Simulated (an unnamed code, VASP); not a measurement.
NaH: VASP beside the unnamed code

File POSCAR:

```
NaH
1.0
    2.8485248179      0.0000000000      0.0000000000
    0.0000000000      2.8485248179      0.0000000000
    0.0000000000      0.0000000000      2.9323912064
Na H
1 1
Direct
    0.0000000000      0.0000000000      0.0000000000
    0.5000000000      0.5000000000      0.5000000000
```

INCAR.step1

```
PREC = Accurate
ENCUT = 550
ISMEAR = 0
SIGMA = 0.01
LREAL = F
LASPH = T
NELM = 120
NBANDS = 11
GGA = PE
ALGO = Normal
EDIFF = 1E-5
LWAVE = T
LCHARG = F
GGA_COMPAT = F
```

File INCAR.step2:

```
PREC = Accurate
ENCUT = 550
EDIFF = 1E-6
ISMEAR = 0
SIGMA = 0.01
LREAL = F
LASPH = T
NELM = 120
ALGO = Normal
ISIF = 2
LWAVE = F
LCHARG = T
METAGGA = R2SCAN
LMIXTAU = T
LELF = T
LVHAR = T
NBANDS = 11
ISTART = 1
GGA_COMPAT = F
```

The input KPOINTS:

```
regular mesh
0
Gamma
  8 8 8
```

Input for the unnamed code:

```yaml
crystal:
  lattice:
    - [2.8485248179, 0.0, 0.0]
    - [0.0, 2.8485248179, 0.0]
    - [0.0, 0.0, 2.9323912064]
  atoms:
    - { symbol: Na, position: [0.0, 0.0, 0.0] }
    - { symbol: H, position: [0.5, 0.5, 0.5] }
kpoints:
  mp_grid: { grid: [8, 8, 8] }
  band_path:
    path:
      - [0.0, 0.0, 0.0]
      - [0.0, 0.5, 0.0]
      - [0.5, 0.5, 0.0]
      - [0.5, 0.5, 0.5]
      - [0.0, 0.0, 0.5]
    npoints: 1
hamiltonian:
  xc: r2scan
scf:
  occupations: { method: fixed }
  n_extra_bands: 4
output:
  forces: true
  stress: true
  eigenvalues: true
```

Change from the starting cell: biaxial_xy strain -2.9%.

Alike in both runs: task single point; functional r2SCAN; k mesh 8 × 8 × 8; no spin polarisation.

|  | VASP | unnamed code |
| --- | --- | --- |
| version | VASP 6.6.1 | unnamed code |
| potentials or method | VASP PAW PBE potentials, release 64 (Na_pv, H) | plane waves, PAW |
| plane-wave cutoff (eV) | 550 | 500 |
| occupations | gaussian, width 0.01 eV | fixed |
| valence electrons in the cell | 8 | 10 |

|  | VASP | unnamed code | unnamed code less VASP |
| --- | --- | --- | --- |
| gap on the k mesh at the Fermi level (eV) | 1.42 | 1.41 | -0.014 |
| pressure (GPa) | 1.4 | 1.7 | +0.28 |
| traceless stress, the component that is largest in VASP (GPa) | -2.38 | -2.53 | -0.149 |

VASP's potentials were made for PBE, not for r2SCAN. VASP's potentials hold 8 valence electrons a cell and the unnamed code's 10, so a difference there can come from the potentials and not from the codes.

Time and hardware:

- unnamed code: 2.7 s of wall time on 4 threads (processor not recorded), started by `dft run input.yaml --threads 4 --pin off --max-ram 3686MiB --backend cpu --events-out ev --progress --plain --runs-dir out`.

Each time is that of a single run on a host shared with other jobs, which can slow it. A run may also have computed things that aren't shown. The unnamed code was a development build.
